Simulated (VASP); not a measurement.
Set up this calculation in VASP 6.6.1, as the native input.

- Task: single point
- Functional: PBEsol
- Potentials or basis: VASP PAW PBE potentials, release 64 (Al, Pt)
- Cutoff: 520 eV
- k mesh: 12 × 12 × 12
- Occupations: methfessel-paxton, width 0.15 eV
- Spin: no spin polarisation
- Dipole correction: no
- Further INCAR settings: ALGO = Normal; EDIFF = 1e-06; NBANDS = 14; ISYM = 0

The structure of AlPt lies in POSCAR:

```
AlPt
1.0
    3.0601616564      0.0000000000      0.0000000000
    0.0000000000      3.0601616564      0.0000000000
    0.0000000000      0.0000000000      3.0601616564
Al Pt
1 1
Direct
    0.0010999638      0.0192021425      0.0171956054
    0.4989000362      0.4807978575      0.4828043946
```

The input as run:

INCAR

```
PREC = Accurate ; ENCUT = 520
EDIFF = 1E-6 ; ISMEAR = 1
SIGMA = 0.15 ; LREAL = False
LASPH = True ; NELM = 100
ALGO = Normal ; ISIF = 2
LWAVE = False ; LCHARG = True
GGA = PS ; LELF = True
LVHAR = True ; ISYM = 0
NBANDS = 14
```

KPOINTS

```
Automatic mesh
0
Gamma
  12 12 12
```

Potentials or basis: VASP PAW PBE potentials, release 64 (Al, Pt).

The run is started by

```sh
$ cat potpaw_PBE.64/Al/POTCAR potpaw_PBE.64/Pt/POTCAR > POTCAR
$ mpirun -np 1 vasp_std > vasp.out
```

It gave:

```yaml
Pressure: 1.7 GPa
Largest_force: 0.746 eV/Å
```

Caveat: the PAW data sets were made with another functional, which shifts forces and pressure a little.

Run time: 79 s on 1 thread of Intel(R) Xeon(R) 6975P-C (Granite Rapids) (shared host), peak memory 0.44 GiB.
